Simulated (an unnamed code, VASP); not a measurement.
Mg3Cl: VASP beside the unnamed code

```
Mg Cl
1.0
     4.63975    0.00000    0.00000
     0.00000    4.63975    0.00000
     0.00000    0.00000    4.63975
Mg Cl
3 1
Direct
  0.00000 0.50000 0.50000
  0.50000 0.00000 0.50000
  0.50000 0.50000 0.00000
  0.00000 0.00000 0.00000
```

Alike in both runs: functional PBE; k mesh 4 × 4 × 4; occupations gaussian, width 0.1 eV; no spin polarisation.

The unnamed code relaxed the structure, and its values are those at the end. VASP's run is a single point on that final structure, the one shown.

```csv
,VASP,unnamed code
version,VASP 6.6.1,unnamed code
potentials or method,"VASP PAW PBE potentials, release 64 (Mg, Cl)","scalar-relativistic, plane waves, PAW"
plane-wave cutoff (eV),520,420
valence electrons in the cell,13,37
```

The unnamed code gave:

```
gap on the k mesh at the Fermi level (eV) : none
pressure (GPa)                            : 0.1
```

Q: What did VASP give for the same quantities?

A: gap on the k mesh at the Fermi level (eV): none; pressure (GPa): 0.0.

A gap of «none» marks a metal or a gap that the smearing closes. VASP's potentials hold 13 valence electrons a cell and the unnamed code's 37, so a difference there can come from the potentials and not from the codes.

How long it took:

|  | VASP | unnamed code |
| --- | --- | --- |
| wall time | not given | 6.9 s |
| run on | 1 core | 1 thread |
| processor | Intel Xeon 6975P-C (Granite Rapids) | Arm Neoverse V1 |
| launch command | `mpirun -np 1 vasp_std > vasp.out` | `dft run input.yaml --threads 1 --pin off --max-ram 2560MiB --backend cpu --events-out ev --progress --plain --runs-dir out` |

Each run was timed once on a host shared with other jobs, which can slow it. The unnamed code's time covers its whole relaxation, of 5 steps. The unnamed code was a development build.
